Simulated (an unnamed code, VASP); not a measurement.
## Hf2N: VASP beside the unnamed code

The input POSCAR:

```
Hf2N
1.0
    0.0000000000      3.0865200000      3.0865200000
    3.0865200000      0.0000000000      3.0865200000
    3.0865200000      3.0865200000      0.0000000000
Hf N
2 1
Direct
    0.2500000000      0.2500000000      0.2500000000
    0.0000000000      0.0000000000      0.0000000000
    0.7500000000      0.7500000000      0.7500000000
```

File INCAR.step1:

```
SYSTEM = Hf2N
PREC     = Accurate       ! precision mode
ENCUT    = 520            ! plane-wave cutoff, eV
EDIFF    = 1E-5           ! SCF threshold, eV
ISMEAR   = -1             ! smearing method
SIGMA    = 0.05           ! smearing width, eV
LREAL    = .False.        ! projectors in reciprocal space
LASPH    = .True.         ! aspherical terms in the spheres
NELM     = 80             ! most SCF steps
ALGO     = Normal         ! electronic algorithm
ISIF     = 2              ! what is computed and relaxed
LWAVE    = .True.         ! write WAVECAR
LCHARG   = .False.        ! write CHGCAR
GGA      = PE             ! functional
NBANDS   = 20             ! bands
```

INCAR.step2

```
SYSTEM = Hf2N
PREC     = Accurate       ! precision mode
ENCUT    = 520            ! plane-wave cutoff, eV
EDIFF    = 1E-7           ! SCF threshold, eV
ISMEAR   = -1             ! smearing method
SIGMA    = 0.05           ! smearing width, eV
LREAL    = .False.        ! projectors in reciprocal space
LASPH    = .True.         ! aspherical terms in the spheres
NELM     = 80             ! most SCF steps
ALGO     = Normal         ! electronic algorithm
ISIF     = 2              ! what is computed and relaxed
LWAVE    = .False.        ! write WAVECAR
LCHARG   = .False.        ! write CHGCAR
GGA      = PE             ! functional
LHFCALC  = .True.         ! exact exchange
AEXX     = 0.4            ! exact-exchange fraction
HFSCREEN = 0.2            ! screening, 1/A
PRECFOCK = Normal       
ISTART   = 1            
NBANDS   = 20             ! bands
```

The input KPOINTS:

```
regular mesh
0
Gamma
  4 4 4
  0 0 0
```

File input:

```
crystal:
  lattice:
    - [0.0, 3.08652, 3.08652]
    - [3.08652, 0.0, 3.08652]
    - [3.08652, 3.08652, 0.0]
  atoms:
    - { symbol: Hf, position: [0.25, 0.25, 0.25] }
    - { symbol: Hf, position: [0.0, 0.0, 0.0] }
    - { symbol: "N", position: [0.75, 0.75, 0.75] }
hamiltonian:
  xc: { exchange: pbe, correlation: pbe, exx: { coeff: 0.4, omega: 0.2 } }
  pseudopotentials: { kind: paw }
kpoints:
  mp_grid: { grid: [4, 4, 4] }
scf:
  occupations: { method: fermi_dirac, width: 0.05 }
output:
  forces: true
  stress: true
  eigenvalues: true
```

Alike in both runs: task single point; functional PBE-based screened hybrid with a share of 0.4 of exact exchange and HFSCREEN = 0.2; k mesh 4 × 4 × 4; occupations fermi-dirac, width 0.05 eV; no spin polarisation.

|  | VASP | unnamed code |
| --- | --- | --- |
| version | VASP 6.6.1 | unnamed code |
| potentials or method | VASP PAW PBE potentials, release 64 (Hf_pv, N) | unnamed-code PAW |
| plane-wave cutoff (eV) | 520 | 420 |
| valence electrons in the cell | 25 | 57 |

The unnamed code gave:

* gap on the k mesh at the Fermi level (eV): none
* pressure (GPa): -1.6

Problem. What did VASP give for the same quantities?

Solution. gap on the k mesh at the Fermi level (eV): none; pressure (GPa): -3.6.

VASP's potentials were made for PBE, not for PBE-based screened hybrid. A gap of «none» marks a metal or a gap that the smearing closes. The functional is the same, so the differences come from potentials, cutoffs and numerics. VASP's potentials hold 25 valence electrons a cell and the unnamed code's 57, so a difference there can come from the potentials and not from the codes.

The k mesh is coarse, so the values compare programs but aren't converged. Neither program's run includes spin-orbit coupling.

Cost of the runs:

- unnamed code: 20 s of wall time on 1 NVIDIA H100 GPU, with 2 threads of an AMD EPYC 7R13 (Zen 3).

Each run was timed once on a shared host, so it is rough. A run may also have computed things that aren't shown. The unnamed code was a development build. These times show the scale of the cost.
